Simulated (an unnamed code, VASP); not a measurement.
# One calculation of ZrZn4N, two programs

Contents of INCAR:

```
ALGO = Normal
EDIFF = 1E-6
EDIFFG = -0.04
ENCUT = 600
GGA = PE
IBRION = 2
ISIF = 3
ISMEAR = 0
LASPH = T
LCHARG = F
LREAL = F
LWAVE = F
NELM = 80
NSW = 90
PREC = Accurate
SIGMA = 0.1
```

File KPOINTS:

```
k-points
0
Gamma
  6 6 2
```

File POSCAR:

```
ZrZn4N
1.0
    3.6082595000      0.0000000000      0.0000000000
   -1.8041297500      3.1248443900      0.0000000000
    0.0000000000      0.0000000000      8.9584910800
Zr Zn N
1 4 1
Direct
    0.0000000000      0.0000000000      0.0000000000
    0.0000000000      0.0000000000      0.7107724100
    0.0000000000      0.0000000000      0.2892275900
    0.3333333300      0.6666666700      0.0000000000
    0.6666666700      0.3333333300      0.0000000000
    0.0000000000      0.0000000000      0.5000000000
```

Input for the unnamed code:

```yaml
crystal:
  lattice:
    - [3.6082595, 0.0, 0.0]
    - [-1.80412975, 3.12484439, 0.0]
    - [0.0, 0.0, 8.95849108]
  atoms:
    - { symbol: Zr, position: [0.0, 0.0, 0.0] }
    - { symbol: Zn, position: [0.0, 0.0, 0.71077241] }
    - { symbol: Zn, position: [0.0, 0.0, 0.28922759] }
    - { symbol: Zn, position: [0.33333333, 0.66666667, 0.0] }
    - { symbol: Zn, position: [0.66666667, 0.33333333, 0.0] }
    - { symbol: "N", position: [0.0, 0.0, 0.5] }
basis:
  ecutwfc: 420
kpoints:
  mp_grid: { grid: [6, 6, 2] }
hamiltonian:
  xc: pbe
scf:
  occupations: { method: gaussian, width: 0.1 }
  lower_state_search: "off"
output:
  forces: true
  stress: true
  eigenvalues: true
relax:
  adjacent_minimum: "off"
  f_tol: 0.04
  max_steps: 70
  cell: { stress_tol: 0.4 }
```

Alike in both runs: task relaxation of cell and atoms; functional PBE; k mesh 6 × 6 × 2; occupations gaussian, width 0.1 eV; no spin polarisation.

|  | VASP | unnamed code |
| --- | --- | --- |
| version | VASP 6.6.1 | unnamed code |
| potentials or method | VASP PAW PBE potentials, release 64 (Zr_sv, Zn, N), cutoff 600 eV | scalar-relativistic, plane waves, PAW |
| valence electrons in the cell | 65 | 65 |

The unnamed code gave:

```
gap on the k mesh at the Fermi level, each at its own relaxed structure (eV)  : none
relaxed volume (Å³/atom)                                                      : 29.36
relaxed length of the cell vector where the two differ most in proportion (Å) : 4.747
```

**Question.** Which values does VASP return?

**Answer.** gap on the k mesh at the Fermi level, each at its own relaxed structure (eV): none; relaxed volume (Å³/atom): 28.83; relaxed length of the cell vector where the two differ most in proportion (Å): 4.704.

A gap of «none» marks a metal or a gap that the smearing closes.

Noted on VASP's run: the volume moved by over 15 %.

Cost of the runs:

- unnamed code: 182 s of wall time on 1 thread of an Intel Xeon at 2.5 GHz (Skylake/Cascade Lake), started by `dft run input.yaml --threads 1 --pin off --max-ram 2560MiB --backend cpu --events-out ev --progress --plain --runs-dir out`.

Each time is that of a single run on a host shared with other jobs, which can slow it. The unnamed code's time covers its whole relaxation, of 12 steps. The unnamed code was a development build.
